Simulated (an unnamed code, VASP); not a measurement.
## Two plane-wave programs on Bi2Se3

Contents of INCAR:

```
PREC     = Accurate       # precision mode
ENCUT    = 520            # plane-wave cutoff, eV
EDIFF    = 1E-6           # SCF threshold, eV
ISMEAR   = 0              # smearing method
SIGMA    = 0.01           # smearing width, eV
LREAL    = F              # projectors in reciprocal space
LASPH    = T              # aspherical terms in the spheres
NELM     = 100            # most SCF steps
ALGO     = Normal         # electronic algorithm
ISIF     = 2              # what is computed and relaxed
LWAVE    = F              # write WAVECAR
LCHARG   = T              # write CHGCAR
GGA      = PE             # functional
IVDW     = 12             # dispersion correction
LELF     = T              # ELF
LVHAR    = T            
NBANDS   = 32             # bands
```

KPOINTS

```
Automatic mesh
0
Gamma
  5 5 5
```

Contents of POSCAR:

```
Bi2Se3
1.0
    2.0715000000      1.1959810800      9.5453333300
   -2.0715000000      1.1959810800      9.5453333300
    0.0000000000     -2.3919621700      9.5453333300
Bi Se
2 3
Direct
    0.4008000000      0.4008000000      0.4008000000
    0.5992000000      0.5992000000      0.5992000000
    0.0000000000      0.0000000000      0.0000000000
    0.2117000000      0.2117000000      0.2117000000
    0.7883000000      0.7883000000      0.7883000000
```

Input for the unnamed code:

```yaml
crystal:
  lattice:
    - [2.0715, 1.19598108, 9.54533333]
    - [-2.0715, 1.19598108, 9.54533333]
    - [0.0, -2.39196217, 9.54533333]
  atoms:
    - { symbol: Bi, position: [0.4008, 0.4008, 0.4008] }
    - { symbol: Bi, position: [0.5992, 0.5992, 0.5992] }
    - { symbol: Se, position: [0.0, 0.0, 0.0] }
    - { symbol: Se, position: [0.2117, 0.2117, 0.2117] }
    - { symbol: Se, position: [0.7883, 0.7883, 0.7883] }
kpoints:
  mp_grid:
    grid: [5, 5, 5]
hamiltonian:
  xc: pbe
  dispersion: d3bj
  pseudopotentials:
    kind: nc
scf:
  convergence:
    dr2_threshold: 1.0e-06
  occupations:
    method: fixed
  eigensolver:
    kind: auto
    full_accuracy: true
output:
  stress: true
```

Alike in both runs: task single point; functional PBE; dispersion D3(BJ); k mesh 5 × 5 × 5; no spin polarisation.

|  | VASP | unnamed code |
| --- | --- | --- |
| version | VASP 6.6.1 | unnamed code |
| potentials or method | VASP PAW PBE potentials, release 64 (Bi_d, Se), cutoff 520 eV | plane waves |
| occupations | gaussian, width 0.01 eV | fixed |
| valence electrons in the cell | 48 | 78 |

```csv
,VASP,unnamed code,unnamed code less VASP
pressure (GPa),0.1,0.1,-0.01
```

VASP's potentials hold 48 valence electrons a cell and the unnamed code's 78, so a difference there can come from the potentials and not from the codes. The unnamed code's warnings: stress scf threshold loose.

Neither program's run includes spin-orbit coupling.
